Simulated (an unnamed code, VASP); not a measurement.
## One calculation of Mo6CO, two programs

The input INCAR:

```
PREC = Accurate
ENCUT = 520
EDIFF = 1E-6
ISMEAR = 0
SIGMA = 0.1
LREAL = F
LASPH = T
NELM = 60
ALGO = Normal
ISIF = 2
LWAVE = F
LCHARG = F
LDIPOL = T
IDIPOL = 3
DIPOL = 0.5 0.5 0.341
GGA = PE
NBANDS = 57
```

File KPOINTS:

```
Automatic mesh
0
Gamma
  6 6 1
```

Contents of POSCAR:

```
Mo6CO
1.0
    4.4695765303      0.0000000000      0.0000000000
   -2.2347882651      3.8707668194      0.0000000000
    0.0000000000      0.0000000000     22.2595667262
Mo C O
6 1 1
Direct
    0.6666666667      0.3333333333      0.1796980170
    0.3333333333      0.6666666667      0.2206848206
    0.0000000000      0.0000000000      0.2616716241
    0.6666666667      0.3333333333      0.2990464568
    0.3333333333      0.6666666667      0.3355219825
    0.0000000000      0.0000000000      0.3710569405
    0.1666666667      0.3333333333      0.5134676190
    0.2726203322      0.5452406645      0.5503166680
```

Input for the unnamed code:

```yaml
crystal:
  lattice:
    - [4.4695765303, 0.0, 0.0]
    - [-2.2347882651, 3.8707668194, 0.0]
    - [0.0, 0.0, 22.2595667262]
  atoms:
    - { symbol: Mo, position: [0.6666666667, 0.3333333333, 0.179698017] }
    - { symbol: Mo, position: [0.3333333333, 0.6666666667, 0.2206848206] }
    - { symbol: Mo, position: [0.0, 0.0, 0.2616716241] }
    - { symbol: Mo, position: [0.6666666667, 0.3333333333, 0.2990464568] }
    - { symbol: Mo, position: [0.3333333333, 0.6666666667, 0.3355219825] }
    - { symbol: Mo, position: [0.0, 0.0, 0.3710569405] }
    - { symbol: C, position: [0.1666666667, 0.3333333333, 0.513467619] }
    - { symbol: O, position: [0.2726203322, 0.5452406645, 0.550316668] }
basis:
  ecutwfc: 420
kpoints:
  mp_grid: { grid: [6, 6, 1] }
hamiltonian:
  xc: pbe
  pseudopotentials: { kind: paw, paw: { folder: soft_1 } }
scf:
  occupations: { method: gaussian, width: 0.1 }
output:
  forces: true
  eigenvalues: true
efield:
  axis: 3
  dipole_correction: true
  ramp_width: 0.04
```

Alike in both runs: task single point; functional PBE; k mesh 6 × 6 × 1; occupations gaussian, width 0.1 eV; no spin polarisation.

|  | VASP | unnamed code |
| --- | --- | --- |
| version | VASP 6.6.1 | unnamed code |
| potentials or method | VASP PAW PBE potentials, release 64 (Mo_sv, C, O) | scalar-relativistic, plane waves, PAW |
| plane-wave cutoff (eV) | 520 | 420 |
| valence electrons in the cell | 94 | 94 |

|  | VASP | unnamed code | unnamed code less VASP |
| --- | --- | --- | --- |
| gap on the k mesh at the Fermi level (eV) | none | none | - |
| rms of the force components (eV/Å) | 0.594 | 0.760 | +0.1656 |

Atom by atom the forces differ by 0.223 eV/Å (rms over components). A gap of «none» marks a metal or a gap that the smearing closes.

Noted on VASP's run: the standard files for N, O and F lose accuracy on very short bonds.

Time and hardware:

- unnamed code: 30 s of wall time on 2 threads of an Arm Neoverse N1, started by `dft run input.yaml --threads 2 --pin off --max-ram 6144MiB --backend cpu --events-out ev --progress --plain --runs-dir out`.

Each time is that of a single run on a shared host, so it is rough. A time includes anything else that the run computed. The unnamed code was a development build. These times show the scale of the cost.
